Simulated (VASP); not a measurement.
# BAs (gw) (R3m) in VASP: single point with PBEsol

Aim: the single point of BAs (gw) with PBEsol.

Everything below comes from runs of VASP 6.6.1. Logs are shortened: lines on timing, memory, paths and dates and some standing lists are left out, and cuts for length are marked.

**1. The cell of the first run**

The structure is trigonal, space group R3m (No. 160). Conventional cell: a = 3.321 Å, b = 3.321 Å, c = 8.288 Å, α = 90.00°, β = 90.00°, γ = 120.00°. Within 2.7 Å of B (site symmetry 3m) lie 4 As at 2.04 to 2.06 Å. As (site symmetry 3m) has 4 B at 2.04 to 2.06 Å within 2.7 Å.

**2. Single point, PBEsol**

Contents of INCAR:

```
SYSTEM = BAs
ALGO     = Normal         ! electronic algorithm
EDIFF    = 1E-6           ! SCF threshold, eV
ENCUT    = 500            ! plane-wave cutoff, eV
GGA      = PS             ! functional
GGA_COMPAT= .FALSE.      
ISIF     = 2              ! what is computed and relaxed
ISMEAR   = 0              ! smearing method
LASPH    = .TRUE.         ! aspherical terms in the spheres
LCHARG   = .TRUE.         ! write CHGCAR
LELF     = .TRUE.         ! ELF
LREAL    = .FALSE.        ! projectors in reciprocal space
LVHAR    = .TRUE.       
LWAVE    = .FALSE.        ! write WAVECAR
NBANDS   = 11             ! bands
NELM     = 120            ! most SCF steps
PREC     = Accurate       ! precision mode
SIGMA    = 0.01           ! smearing width, eV
```

Contents of KPOINTS:

```
k-points
0
G
  6 6 6
  0 0 0
```

Contents of POSCAR:

```
BAs
1.0
    0.0296862950      2.3777976644      2.3777976644
    2.3777976644      0.0296862950      2.3777976644
    2.3777976644      2.3777976644      0.0296862950
B As
1 1
Direct
    0.0006221285      0.0006221285      0.0006221285
    0.2493778715      0.2493778715      0.2493778715
```

Potentials or basis: VASP PAW PBE potentials, release 64 (B, As).

On the command line:

```bash
$ cat potpaw_PBE.64/B/POTCAR potpaw_PBE.64/As/POTCAR > POTCAR
$ mpirun -np 1 vasp_std > vasp.out
```

OUTCAR:

```text
SYSTEM = BAs
   EDIFF = 1E-6
   ENCUT = 500
   GGA = PS
   ISIF = 2
   ISMEAR = 0
   LASPH = .TRUE.
   LREAL = .FALSE.
   NELM = 120
   PREC = Accurate

 ion  position               nearest neighbor table
   1  0.001  0.001  0.001-   2 2.04   2 2.04   2 2.04   2 2.06
   2  0.249  0.249  0.249-   1 2.04   1 2.04   1 2.04   1 2.06

  LATTYP: Found a trigonal (rhomboedric) cell.
 ALAT       =     3.3628447395
 COS(alpha) =     0.5124448486

  Lattice vectors:

 A1 = (   0.0296862950,   2.3777976644,   2.3777976644)
 A2 = (   2.3777976644,   0.0296862950,   2.3777976644)
 A3 = (   2.3777976644,   2.3777976644,   0.0296862950)

Analysis of symmetry for initial positions (statically):
=====================================================================
 Subroutine PRICEL returns:
 Original cell was already a primitive cell.

 Routine SETGRP: Setting up the symmetry group for a
 trigonal (rhombohedral) supercell.

 Subroutine GETGRP returns: Found  6 space group operations
 (whereof  6 operations were pure point group operations)
 out of a pool of 12 trial point group operations.

The static configuration has the point symmetry C_3v.

Analysis of symmetry for dynamics (positions and initial velocities):
=====================================================================
 Subroutine PRICEL returns:
 Original cell was already a primitive cell.

 Routine SETGRP: Setting up the symmetry group for a
 trigonal (rhombohedral) supercell.

 Subroutine GETGRP returns: Found  6 space group operations
 (whereof  6 operations were pure point group operations)
 out of a pool of 12 trial point group operations.

The dynamic configuration has the point symmetry C_3v.

 Subroutine INISYM returns: Found  6 space group operations
 (whereof  6 operations are pure point group operations),
 and found     1 'primitive' translations

----------------------------------------------------------------------------------------

                                     Primitive cell

  volume of cell :      26.3843

  direct lattice vectors                    reciprocal lattice vectors
     0.029686295  2.377797664  2.377797664    -0.214258080  0.211616098  0.211616098
     2.377797664  0.029686295  2.377797664     0.211616098 -0.214258080  0.211616098
     2.377797664  2.377797664  0.029686295     0.211616098  0.211616098 -0.214258080

  length of vectors
     3.362844739  3.362844739  3.362844739     0.368061504  0.368061504  0.368061504

  position of ions in fractional coordinates (direct lattice)
     0.000622128  0.000622128  0.000622128
     0.249377872  0.249377872  0.249377872

  ion indices of the primitive-cell ions
   primitive index   ion index
                 1           1
                 2           2

----------------------------------------------------------------------------------------

 KPOINTS: k-points

Automatic generation of k-mesh.
 Grid dimensions read from file:
 generate k-points for:    6    6    6

 Generating k-lattice:

  Cartesian coordinates                     Fractional coordinates (reciprocal lattice)
    -0.035709680  0.035269350  0.035269350     0.166666667  0.000000000  0.000000000
     0.035269350 -0.035709680  0.035269350     0.000000000  0.166666667  0.000000000
     0.035269350  0.035269350 -0.035709680     0.000000000  0.000000000  0.166666667

  Length of vectors
     0.061343584  0.061343584  0.061343584

  Shift w.r.t. Gamma in fractional coordinates (k-lattice)
     0.000000000  0.000000000  0.000000000

 Subroutine IBZKPT returns following result:
 ===========================================

 Found     32 irreducible k-points:

 Following reciprocal coordinates:
            Coordinates               Weight
  0.000000  0.000000  0.000000      1.000000
  0.166667 -0.000000 -0.000000      6.000000
  0.333333 -0.000000  0.000000      6.000000
  0.500000 -0.000000 -0.000000      3.000000
  0.166667  0.166667 -0.000000      6.000000
  0.333333  0.166667 -0.000000     12.000000
[... 16 lines left out ...]
  0.500000  0.500000  0.166667      6.000000
 -0.333333  0.500000  0.166667     12.000000
 [... further k-points ...]
   k-points           NKPTS =     32   k-points in BZ     NKDIM =     32   number of bands    NBANDS=     11
   number of dos      NEDOS =    301   number of ions     NIONS =      2
   total plane-waves  NPLWV =  21952
   dimension x,y,z NGX =    28 NGY =   28 NGZ =   28
   dimension x,y,z NGXF=    56 NGYF=   56 NGZF=   56
   ions per type =               1   1
   NGX,Y,Z   is equivalent  to a cutoff of  13.84, 13.84, 13.84 a.u.
   NGXF,Y,Z  is equivalent  to a cutoff of  27.68, 27.68, 27.68 a.u.
 SYSTEM =  BAs
   PREC   = accura    normal or accurate (medium, high low for compatibility)
   ISTART =      0    job   : 0-new  1-cont  2-samecut
   ICHARG =      2    charge: 1-file 2-atom 10-const
   ISPIN  =      1    spin polarized calculation?
   LNONCOLLINEAR =      F non collinear calculations
   LSORBIT =      F    spin-orbit coupling
   LASPH  =      T    aspherical Exc in radial PAW
   ENCUT  =  500.0 eV  36.75 Ry    6.06 a.u.   6.13  6.13  6.13*2*pi/ulx,y,z
   NELM   =    120;   NELMIN=  2; NELMDL= -5     # of ELM steps
   EDIFF  = 0.1E-05   stopping-criterion for ELM
   LREAL  =      F    real-space projection
[... 7 lines left out ...]
   TEBEG  =    0.0;   TEEND  =   0.0 temperature during run
   PSTRESS=    0.0 pullay stress
   NELECT =       8.0000    total number of electrons
   NUPDOWN=      -1.0000    fix difference up-down
   EMIN   =  10.00;   EMAX   =-10.00  energy-range for DOS
   EFERMI =   0.00;   METHOD = LEGACY
   ISMEAR =     0;   SIGMA  =   0.01  broadening in eV -4-tet -1-fermi 0-gaus
   EFERMI_NEDOS =   21; number of points for ismear=-14 and -15
   IALGO  =     38    algorithm
   IMIX   =      4    mixing-type and parameters
     AMIX     =   0.40;   BMIX     =  1.00
     AMIX_MAG =   1.60;   BMIX_MAG =  1.00
  volume/ion in A,a.u.               =      13.19        89.02
  Fermi-wavevector in a.u.,A,eV,Ry     =   1.099824  2.078366 16.457782  1.209613
  Thomas-Fermi vector in A             =   2.236225
   LORBIT       =      0    0 simple, 1 ext, 2 COOP (PROOUT), +10 PAW based schemes
   GGA     = PS    functional components
   LHFCALC =     F    Hartree Fock is set to
   AEXX    =    0.0000 exact exchange contribution
   IVDW    =     0    specifies the selected vdW correction
   LEPSILON=     F    determine dielectric tensor
   LRPA    =     F    only Hartree local field effects (RPA)
 non-spin polarized calculation
 Gauss-broadening in eV      SIGMA  =   0.01
  energy-cutoff  :      500.00
  volume of cell :       26.38
 maximum number of plane-waves:       682
 NGX is ok and might be reduce to    28
   NGX = 13   NGY = 13   NGZ = 13

 number of electron       8.0000000 magnetization

 Free energy of the ion-electron system (eV)
  ---------------------------------------------------
  ext. energy  EPLUGINS =         0.00000000
  ---------------------------------------------------
  free energy    TOTEN  =       -12.16419453 eV

  energy without entropy =      -12.16419453  energy(sigma->0) =      -12.16419453

 E-fermi :   6.5806     XC(G=0): -10.8666

 val. band max:        6.4727297904   @ k =   0.0000   0.0000   0.0000
 cond. band min:       7.5597951429   @ k =   0.3333   0.3333  -0.0000
 fundamental gap:      1.0870653526
 Fermi energy:         6.5806144596

 k-point     1 :       0.0000    0.0000    0.0000
  band No.  band energies     occupation
      1      -9.3279      2.00000
      2       6.2905      2.00000
      3       6.4727      2.00000
      4       6.4727      2.00000
      5       9.4611      0.00000
      6       9.7892      0.00000
      7       9.7892      0.00000
      8      11.5484      0.00000
      9      15.9272      0.00000
     10      19.4762      0.00000
     11      19.4762      0.00000

 k-point     2 :       0.1667   -0.0000   -0.0000
  band No.  band energies     occupation
      1      -8.8549      2.00000
      2       3.4406      2.00000
      3       5.5979      2.00000
      4       5.7369      2.00000
      5       9.7420      0.00000
      6      10.4856      0.00000
      7      10.7070      0.00000
      8      13.3762      0.00000
      9      17.3814      0.00000
     10      17.6180      0.00000
     11      17.7685      0.00000

 k-point     3 :       0.3333   -0.0000    0.0000
  band No.  band energies     occupation
      1      -7.5230      2.00000
      2      -0.4856      2.00000
      3       4.7514      2.00000
      4       4.8465      2.00000
      5       9.3318      0.00000
      6      11.1540      0.00000
      7      11.3020      0.00000
      8      15.1063      0.00000
      9      17.8417      0.00000
     10      18.3841      0.00000
     11      18.6852      0.00000

 k-point     4 :       0.5000   -0.0000   -0.0000
  band No.  band energies     occupation
      1      -6.2757      2.00000
      2      -2.6579      2.00000
      3       4.4461      2.00000
      4       4.5212      2.00000
      5       9.1661      0.00000
      6      11.0734      0.00000
      7      11.2046      0.00000
      8      15.1348      0.00000
      9      19.1968      0.00000
     10      20.9554      0.00000
     11      21.4516      0.00000
[... 239 lines left out ...]
 k-point    22 :      -0.1667    0.3333    0.1667
  band No.  band energies     occupation
      1      -6.3837      2.00000
      2      -0.4825      2.00000
      3       1.3452      2.00000
      4       3.0333      2.00000
      5      10.1053      0.00000
      6      11.5268      0.00000
      7      12.2408      0.00000
      8      15.6057      0.00000
      9      18.0311      0.00000
     10      20.3471      0.00000
     11      22.8305      0.00000

 k-point    23 :       0.5000    0.5000    0.1667
  band No.  band energies     occupation
      1      -5.6134      2.00000
      2      -1.4032      2.00000
      3       1.1126      2.00000
      4       2.7088      2.00000
      5       8.2432      0.00000
      6      10.1147      0.00000
      7      16.2099      0.00000
      8      16.2451      0.00000
      9      18.7345      0.00000
     10      22.0493      0.00000
     11      23.0037      0.00000

 k-point    24 :      -0.3333    0.5000    0.1667
  band No.  band energies     occupation
      1      -4.8274      2.00000
      2      -1.9491      2.00000
      3       1.0122      2.00000
      4       1.2306      2.00000
      5      10.0324      0.00000
      6      10.4528      0.00000
      7      15.1024      0.00000
      8      15.5620      0.00000
      9      18.9286      0.00000
     10      22.3376      0.00000
     11      22.4573      0.00000

 [... further k-points ...]

------------------------ aborting loop because EDIFF is reached ----------------------------------------

  FORCE on cell =-STRESS in cart. coord.  units (eV):
  Direction    XX          YY          ZZ          XY          YZ          ZX
  --------------------------------------------------------------------------------------
  -------------------------------------------------------------------------------------
  Total        0.8272574      0.8272574      0.8272574     -0.3263658     -0.3263658     -0.3263658
  in kB       50.2349921     50.2349921     50.2349921    -19.8184792    -19.8184792    -19.8184792
  external PRESSURE =      50.2349921 kB  Pullay stress =       0.0000000 kB

 VOLUME and BASIS-vectors are now :
 -----------------------------------------------------------------------------
  energy-cutoff  :      500.00
  volume of cell :       26.38
      direct lattice vectors                 reciprocal lattice vectors
     0.029686295  2.377797664  2.377797664    -0.214258080  0.211616098  0.211616098
     2.377797664  0.029686295  2.377797664     0.211616098 -0.214258080  0.211616098
     2.377797664  2.377797664  0.029686295     0.211616098  0.211616098 -0.214258080

 POSITION                                       TOTAL-FORCE (eV/Angst)
 -----------------------------------------------------------------------------------
      0.00298      0.00298      0.00298         0.001088      0.001088      0.001088
      1.19334      1.19334      1.19334        -0.001088     -0.001088     -0.001088
 -----------------------------------------------------------------------------------
    total drift:                                0.000024      0.000024      0.000024

  FREE ENERGIE OF THE ION-ELECTRON SYSTEM (eV)
  ---------------------------------------------------
  free  energy   TOTEN  =       -12.1641945349 eV

  energy  without entropy=      -12.1641945349  energy(sigma->0) =      -12.16419453
```

It took 6.4 s on 1 thread of Intel Xeon 6975P-C (Granite Rapids), shared host; peak memory 0.16 GiB.

What came out:

```
Free energy            : -12.1642 eV
Pressure               : 5.0 GPa
Band gap on the k mesh : 1.09 eV, indirect (least direct gap 2.99 eV)
```

Caveat: the PAW data sets were made with another functional, which shifts forces and pressure a little. A k mesh can miss the band edges.
